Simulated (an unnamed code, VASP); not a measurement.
# AlAs in VASP and in the unnamed code

File INCAR:

```
  PREC = Accurate
  ENCUT = 500
  EDIFF = 1E-6
  ISMEAR = -1
  SIGMA = 0.05
  LREAL = False
  LASPH = True
  NELM = 120
  ALGO = Normal
  ISIF = 2
  LWAVE = False
  LCHARG = False
  GGA = PS
  NBANDS = 11
  GGA_COMPAT = False
```

Contents of KPOINTS:

```
Automatic mesh
0
Gamma
  8 8 8
```

POSCAR

```
AlAs
1.0
    0.0000000000      2.8859121326      2.8859121326
    2.8859121326      0.0000000000      2.8859121326
    2.8859121326      2.8859121326      0.0000000000
As Al
1 1
Direct
    0.7500000000      0.7500000000      0.7500000000
    0.0000000000      0.0000000000      0.0000000000
```

The input input.yaml:

```yaml
crystal:
  lattice:
    - [0.0, 2.8859121326, 2.8859121326]
    - [2.8859121326, 0.0, 2.8859121326]
    - [2.8859121326, 2.8859121326, 0.0]
  atoms:
    - { symbol: As, position: [0.75, 0.75, 0.75] }
    - { symbol: Al, position: [0.0, 0.0, 0.0] }
kpoints:
  mp_grid: { grid: [8, 8, 8] }
scf:
  occupations: { method: fermi_dirac, width: 0.05 }
hamiltonian:
  xc: pbesol
  pseudopotentials: { kind: all_electron, lapw: { basis_error: 0.0005 } }
output:
  forces: true
  stress: true
  eigenvalues: true
```

Change from the starting cell: volume scaled by 1.06.

Alike in both runs: task single point; functional PBEsol; k mesh 8 × 8 × 8; occupations fermi-dirac, width 0.05 eV; no spin polarisation.

|  | VASP | unnamed code |
| --- | --- | --- |
| version | VASP 6.6.1 | unnamed code |
| potentials or method | VASP PAW PBE potentials, release 64 (As, Al), cutoff 500 eV | all-electron LAPW, scalar-relativistic |

VASP gave:

```
gap on the k mesh at the Fermi level (eV) : 1.41
least direct gap on the mesh (eV)         : 1.53
pressure (GPa)                            : -3.1
```

Q: Estimate the unnamed code's values.

A: gap on the k mesh at the Fermi level (eV): 1.42; least direct gap on the mesh (eV): 1.52; pressure (GPa): -3.3.

VASP's potentials were made for PBE, not for PBEsol. The unnamed code ran all-electron here, and VASP with PAW potentials.

How long it took:

- unnamed code: 13 s of wall time on 1 thread of an Arm Neoverse V1, started by `dft run input.yaml --threads 1 --pin off --max-ram 3072MiB --backend cpu --events-out ev --progress --plain --runs-dir out`.

Each run was timed once on a shared host, so it is rough. A run may also have computed things that aren't shown. The unnamed code was a development build.
